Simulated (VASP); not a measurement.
# Fe (Fd-3m) in VASP: further runs

The runs below take Fe through single point, with PBE.

Everything below comes from runs of VASP 6.6.1. Logs are shortened: lines on timing, memory, paths and dates and some standing lists are left out, and cuts for length are marked.

## 1. The cell of the first run

It takes space group Fd-3m (No. 227, cubic). Conventional cell: a = 4.448 Å, b = 4.448 Å, c = 4.448 Å, α = 90.00°, β = 90.00°, γ = 90.00°. Fe (site symmetry -43m) has 4 Fe at 1.93 Å within 2.6 Å.

This isn't the form of Fe at room conditions, which is bcc.

## 2. Single point, PBE, collinear spin, ferromagnetic start (11.00 Å³/atom)

File INCAR:

```
ALGO     = Normal         # electronic algorithm
EDIFF    = 1E-6           # SCF threshold, eV
ENCUT    = 520            # plane-wave cutoff, eV
GGA      = PE             # functional
ISIF     = 2              # what is computed and relaxed
ISMEAR   = -1             # smearing method
ISPIN    = 2              # spin polarisation
LASPH    = True           # aspherical terms in the spheres
LCHARG   = True           # write CHGCAR
LELF     = True           # ELF
LMAXMIX  = 4              # l up to which the mixer works
LORBIT   = 11             # projections on sites
LREAL    = False          # projectors in reciprocal space
LVHAR    = True         
LWAVE    = False          # write WAVECAR
MAGMOM   = 2.5 2.5        # initial moments
NBANDS   = 19             # bands
NELM     = 150            # most SCF steps
PREC     = Accurate       # precision mode
SIGMA    = 0.08           # smearing width, eV
```

File KPOINTS:

```
k-points
0
Gamma
  14 14 14
```

File POSCAR:

```
Fe
1.0
    0.0000000000      2.2240283321      2.2240283321
    2.2240283321      0.0000000000      2.2240283321
    2.2240283321      2.2240283321      0.0000000000
Fe
2
Direct
   -0.1250000000     -0.1250000000     -0.1250000000
    0.1250000000      0.1250000000      0.1250000000
```

Potentials or basis: VASP PAW PBE potentials, release 64 (Fe).

Run with:

```console
$ cat potpaw_PBE.64/Fe/POTCAR > POTCAR
$ mpirun -np 1 vasp_std > vasp.out
```

OUTCAR:

```text
EDIFF = 1E-6
   ENCUT = 520
   GGA = PE
   ISIF = 2
   ISMEAR = -1
   ISPIN = 2
   LASPH = True
   LORBIT = 11
   LREAL = False
   NELM = 150
   PREC = Accurate

 ion  position               nearest neighbor table
   1  0.875  0.875  0.875-   2 1.93   2 1.93   2 1.93   2 1.93
   2  0.125  0.125  0.125-   1 1.93   1 1.93   1 1.93   1 1.93

  LATTYP: Found a face centered cubic cell.
 ALAT       =     4.4480566642

  Lattice vectors:

 A1 = (   0.0000000000,   2.2240283321,   2.2240283321)
 A2 = (   2.2240283321,   0.0000000000,   2.2240283321)
 A3 = (   2.2240283321,   2.2240283321,   0.0000000000)

Analysis of symmetry for initial positions (statically):
=====================================================================
 Subroutine PRICEL returns:
 Original cell was already a primitive cell.

 Routine SETGRP: Setting up the symmetry group for a
 face centered cubic supercell.

 Subroutine GETGRP returns: Found 48 space group operations
 (whereof 12 operations were pure point group operations)
 out of a pool of 48 trial point group operations.

The static configuration has the point symmetry D_3d.
 The point group associated with its full space group is O_h .

Analysis of symmetry for dynamics (positions and initial velocities):
=====================================================================
 Subroutine PRICEL returns:
 Original cell was already a primitive cell.

 Routine SETGRP: Setting up the symmetry group for a
 face centered cubic supercell.

 Subroutine GETGRP returns: Found 48 space group operations
 (whereof 12 operations were pure point group operations)
 out of a pool of 48 trial point group operations.

The dynamic configuration has the point symmetry D_3d.
 The point group associated with its full space group is O_h .

Analysis of structural, dynamic, and magnetic symmetry:
=====================================================================
 Subroutine PRICEL returns:
 Original cell was already a primitive cell.

 Routine SETGRP: Setting up the symmetry group for a
 face centered cubic supercell.

 Subroutine GETGRP returns: Found 48 space group operations
 (whereof 12 operations were pure point group operations)
 out of a pool of 48 trial point group operations.

The overall configuration has the point symmetry D_3d.
 The point group associated with its full space group is O_h .

 Subroutine INISYM returns: Found 48 space group operations
 (whereof 12 operations are pure point group operations),
 and found     1 'primitive' translations

----------------------------------------------------------------------------------------

                                     Primitive cell

  volume of cell :      22.0014

  direct lattice vectors                    reciprocal lattice vectors
     0.000000000  2.224028332  2.224028332    -0.224817280  0.224817280  0.224817280
     2.224028332  0.000000000  2.224028332     0.224817280 -0.224817280  0.224817280
     2.224028332  2.224028332  0.000000000     0.224817280  0.224817280 -0.224817280

  length of vectors
     3.145251030  3.145251030  3.145251030     0.389394951  0.389394951  0.389394951

  position of ions in fractional coordinates (direct lattice)
     0.875000000  0.875000000  0.875000000
     0.125000000  0.125000000  0.125000000

  ion indices of the primitive-cell ions
   primitive index   ion index
                 1           1
                 2           2

----------------------------------------------------------------------------------------

 KPOINTS: k-points

Automatic generation of k-mesh.
 Grid dimensions read from file:
 generate k-points for:   14   14   14

 Generating k-lattice:

  Cartesian coordinates                     Fractional coordinates (reciprocal lattice)
    -0.016058377  0.016058377  0.016058377     0.071428571  0.000000000  0.000000000
     0.016058377 -0.016058377  0.016058377     0.000000000  0.071428571  0.000000000
     0.016058377  0.016058377 -0.016058377     0.000000000  0.000000000  0.071428571

  Length of vectors
     0.027813925  0.027813925  0.027813925

  Shift w.r.t. Gamma in fractional coordinates (k-lattice)
     0.000000000  0.000000000  0.000000000

 Subroutine IBZKPT returns following result:
 ===========================================

 Found    104 irreducible k-points:

 Following reciprocal coordinates:
            Coordinates               Weight
  0.000000  0.000000  0.000000      1.000000
  0.071429  0.000000  0.000000      8.000000
  0.142857  0.000000  0.000000      8.000000
  0.214286  0.000000  0.000000      8.000000
  0.285714  0.000000  0.000000      8.000000
  0.357143  0.000000  0.000000      8.000000
[... 16 lines left out ...]
  0.214286  0.142857  0.000000     24.000000
  0.285714  0.142857  0.000000     24.000000
 [... further k-points ...]
   k-points           NKPTS =    104   k-points in BZ     NKDIM =    104   number of bands    NBANDS=     19
   number of dos      NEDOS =    301   number of ions     NIONS =      2
   total plane-waves  NPLWV =  13824
   dimension x,y,z NGX =    24 NGY =   24 NGZ =   24
   dimension x,y,z NGXF=    48 NGYF=   48 NGZF=   48
   ions per type =               2
   NGX,Y,Z   is equivalent  to a cutoff of  12.69, 12.69, 12.69 a.u.
   NGXF,Y,Z  is equivalent  to a cutoff of  25.37, 25.37, 25.37 a.u.
 SYSTEM =  unknown system
   PREC   = accura    normal or accurate (medium, high low for compatibility)
   ISTART =      0    job   : 0-new  1-cont  2-samecut
   ICHARG =      2    charge: 1-file 2-atom 10-const
   ISPIN  =      2    spin polarized calculation?
   LNONCOLLINEAR =      F non collinear calculations
   LSORBIT =      F    spin-orbit coupling
   LASPH  =      T    aspherical Exc in radial PAW
   ENCUT  =  520.0 eV  38.22 Ry    6.18 a.u.   5.85  5.85  5.85*2*pi/ulx,y,z
   NELM   =    150;   NELMIN=  2; NELMDL= -5     # of ELM steps
   EDIFF  = 0.1E-05   stopping-criterion for ELM
   LREAL  =      F    real-space projection
   EDIFFG = 0.1E-04   stopping-criterion for IOM
   NSW    =      0    number of steps for IOM
   IBRION =     -1    ionic relax: 0-MD 1-quasi-New 2-CG
   NFREE  =      0    steps in history (QN), initial steepest desc. (CG)
   ISIF   =      2    stress and relaxation
   ISYM   =      2    0-nonsym 1-usesym 2-fastsym
   POTIM  = 0.5000    time-step for ionic-motion
   TEBEG  =    0.0;   TEEND  =   0.0 temperature during run
   PSTRESS=    0.0 pullay stress
   NELECT =      16.0000    total number of electrons
   NUPDOWN=      -1.0000    fix difference up-down
   EMIN   =  10.00;   EMAX   =-10.00  energy-range for DOS
   EFERMI =   0.00;   METHOD = LEGACY
   ISMEAR =    -1;   SIGMA  =   0.08  broadening in eV -4-tet -1-fermi 0-gaus
   EFERMI_NEDOS =   21; number of points for ismear=-14 and -15
   IALGO  =     38    algorithm
   IMIX   =      4    mixing-type and parameters
     AMIX     =   0.40;   BMIX     =  1.00
     AMIX_MAG =   1.60;   BMIX_MAG =  1.00
  volume/ion in A,a.u.               =      11.00        74.24
  Fermi-wavevector in a.u.,A,eV,Ry     =   1.472192  2.782040 29.488585  2.167350
  Thomas-Fermi vector in A             =   2.587237
   LORBIT       =     11    0 simple, 1 ext, 2 COOP (PROOUT), +10 PAW based schemes
   GGA     = PE    functional components
   LHFCALC =     F    Hartree Fock is set to
   AEXX    =    0.0000 exact exchange contribution
   IVDW    =     0    specifies the selected vdW correction
   LEPSILON=     F    determine dielectric tensor
   LRPA    =     F    only Hartree local field effects (RPA)
 spin polarized calculation
  energy-cutoff  :      520.00
  volume of cell :       22.00
 maximum number of plane-waves:       609
   NGX = 11   NGY = 11   NGZ = 11

 number of electron      15.9999988 magnetization       0.0001751

 number of electron      15.9999988 magnetization      -0.0001999

 Free energy of the ion-electron system (eV)
  ---------------------------------------------------
  ext. energy  EPLUGINS =         0.00000000
  ---------------------------------------------------
  free energy    TOTEN  =       -12.85398745 eV

  energy without entropy =      -12.81709744  energy(sigma->0) =      -12.83554245

 E-fermi :   6.2862     XC(G=0): -12.9854

 val. band max:        6.2558412844   @ k =   0.2857   0.2143   0.0714
 cond. band min:       6.3020271716   @ k =  -0.2857   0.0714   0.0000
 fundamental gap:      0.0461858872
 Fermi energy:         6.2862234432

 spin component 1

 k-point     1 :       0.0000    0.0000    0.0000
  band No.  band energies     occupation
      1      -1.7784      1.00000
      2       2.2762      1.00000
      3       2.2762      1.00000
      4       2.9959      1.00000
      5       2.9959      1.00000
      6       2.9959      1.00000
[... 11 lines left out ...]
     18      23.9984      0.00000
     19      27.2380      0.00000

 k-point     2 :       0.0714    0.0000    0.0000
  band No.  band energies     occupation
      1      -1.6481      1.00000
      2       2.2091      1.00000
      3       2.2091      1.00000
      4       3.0030      1.00000
      5       3.1033      1.00000
      6       3.1033      1.00000
[... 11 lines left out ...]
     18      25.8388      0.00000
     19      27.9757      0.00000

 k-point     3 :       0.1429    0.0000    0.0000
  band No.  band energies     occupation
      1      -1.2675      1.00000
      2       2.1015      1.00000
      3       2.1015      1.00000
      4       3.0360      1.00000
      5       3.3067      1.00000
      6       3.3067      1.00000
[... 434 lines left out ...]
      1      -0.6534      1.00000
      2       1.5423      1.00000
      3       2.6337      1.00000
      4       3.0673      1.00000
      5       3.1184      1.00000
      6       3.8738      1.00000
[... 11 lines left out ...]
     18      27.6530      0.00000
     19      30.1133      0.00000

 k-point    24 :       0.2857    0.1429    0.0000
  band No.  band energies     occupation
      1      -0.0368      1.00000
      2       1.4744      1.00000
      3       2.6770      1.00000
      4       3.1255      1.00000
      5       3.1641      1.00000
      6       4.0048      1.00000
[... 11 lines left out ...]
     18      27.6335      0.00000
     19      30.9705      0.00000

 [... further k-points ...]

 spin component 2

 k-point     1 :       0.0000    0.0000    0.0000
  band No.  band energies     occupation
      1      -1.7785      1.00000
      2       2.2762      1.00000
      3       2.2762      1.00000
      4       2.9958      1.00000
      5       2.9958      1.00000
      6       2.9958      1.00000
[... 11 lines left out ...]
     18      23.9987      0.00000
     19      27.2368      0.00000

 k-point     2 :       0.0714    0.0000    0.0000
  band No.  band energies     occupation
      1      -1.6482      1.00000
      2       2.2091      1.00000
      3       2.2091      1.00000
      4       3.0030      1.00000
      5       3.1032      1.00000
      6       3.1032      1.00000
[... 11 lines left out ...]
     18      25.8383      0.00000
     19      27.9749      0.00000

 k-point     3 :       0.1429    0.0000    0.0000
  band No.  band energies     occupation
      1      -1.2676      1.00000
      2       2.1015      1.00000
      3       2.1015      1.00000
      4       3.0359      1.00000
      5       3.3067      1.00000
      6       3.3067      1.00000
[... 434 lines left out ...]
      1      -0.6535      1.00000
      2       1.5423      1.00000
      3       2.6338      1.00000
      4       3.0672      1.00000
      5       3.1183      1.00000
      6       3.8737      1.00000
[... 11 lines left out ...]
     18      27.6529      0.00000
     19      30.1128      0.00000

 k-point    24 :       0.2857    0.1429    0.0000
  band No.  band energies     occupation
      1      -0.0369      1.00000
      2       1.4745      1.00000
      3       2.6770      1.00000
      4       3.1254      1.00000
      5       3.1641      1.00000
      6       4.0048      1.00000
[... 11 lines left out ...]
     18      27.6334      0.00000
     19      30.9702      0.00000

 [... further k-points ...]
[... 5 lines left out ...]
  --------------------------------------------------------------------------------------
  -------------------------------------------------------------------------------------
  Total        9.6454950      9.6454950      9.6454950     -0.0000000      0.0000000      0.0000000
  in kB      702.3994487    702.3994487    702.3994487     -0.0000000      0.0000000      0.0000000
  external PRESSURE =     702.3994487 kB  Pullay stress =       0.0000000 kB

 VOLUME and BASIS-vectors are now :
 -----------------------------------------------------------------------------
  energy-cutoff  :      520.00
  volume of cell :       22.00
      direct lattice vectors                 reciprocal lattice vectors
     0.000000000  2.224028332  2.224028332    -0.224817280  0.224817280  0.224817280
     2.224028332  0.000000000  2.224028332     0.224817280 -0.224817280  0.224817280
     2.224028332  2.224028332  0.000000000     0.224817280  0.224817280 -0.224817280

 POSITION                                       TOTAL-FORCE (eV/Angst)
 -----------------------------------------------------------------------------------
      3.89205      3.89205      3.89205        -0.000000      0.000000     -0.000000
      0.55601      0.55601      0.55601         0.000000     -0.000000      0.000000
 -----------------------------------------------------------------------------------
    total drift:                                0.000000      0.000000      0.000000

  FREE ENERGIE OF THE ION-ELECTRON SYSTEM (eV)
  ---------------------------------------------------
  free  energy   TOTEN  =       -12.8539874543 eV

  energy  without entropy=      -12.8170974386  energy(sigma->0) =      -12.83554245

 total charge

# of ion       s       p       d       tot
------------------------------------------
    1        0.692   0.617   6.805   8.114
    2        0.692   0.617   6.805   8.114
--------------------------------------------------
tot          1.384   1.235  13.609  16.228

 magnetization (x)

# of ion       s       p       d       tot
------------------------------------------
    1        0.000   0.000  -0.000   0.000
    2        0.000   0.000  -0.000   0.000
--------------------------------------------------
tot          0.000   0.000  -0.000   0.000
```

Run time: 77 s. Hardware: 1 thread of Intel Xeon Platinum 8375C at 2.90GHz (Ice Lake), shared host; peak memory 0.19 GiB.

What came out:

| Quantity | Value |
| --- | --- |
| Free energy | -12.8540 eV |
| Pressure | 70.2 GPa |
| Band gap on the k mesh | zero (filled and empty bands overlap) |
| Net moment | 0.00 μB per cell |

Caveat: atoms lie so close that the PAW spheres overlap strongly, which falsifies energies and pressures; the cell stands under pressure; the moments typed at the start vanished in this run.

(Part 1 of 2 ends here.)

The gap in the log of VASP goes by the Fermi energy; the results here count the filled bands.